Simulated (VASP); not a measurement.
The system is NaCl.

```xyz
2
Lattice="0.0000 2.8588 2.7831 2.8588 0.0000 2.7831 2.8588 2.8588 0.0000" Properties=species:S:1:pos:R:3 pbc="T T T"
Na    0.0000    0.0000    0.0000
Cl    2.8588    2.8588    2.7831
```

This cell differs from its parent crystal: epitaxial xy strain +2.0%.

Base run:

* Program: VASP 6.6.1
* Functional: r2SCAN
* Potentials or basis: VASP PAW PBE potentials, release 64 (Na_pv, Cl)
* Cutoff: 520 eV
* k mesh: 8 × 8 × 8
* Occupations: gaussian, width 0.01 eV
* Spin: no spin polarisation

Its results: band gap on the k mesh 5.86 eV; pressure -1.0 GPa.

**Question.** The run is repeated on the same cell with these changes: functional from r2SCAN to PBE; occupations from gaussian, width 0.01 eV to fermi-dirac, width 0.02 eV. What comes out?

**Answer.** Band gap on the k mesh 5.05 eV; pressure 0.4 GPa.

Caveats: the PAW data sets were made with another functional, which shifts forces and pressure a little (at least some runs).

A k mesh can miss the band edges.

Wall time of the runs with 2 atoms in the input: PBE single point, 17 s; r2SCAN single point, 80 s. They ran on one MPI rank of AMD EPYC 9R45 (Zen 5). Launch command: `mpirun -np 1 vasp_std > vasp.out`. The times give a sense of scale, and aren't a controlled comparison. The hosts were shared with other jobs.
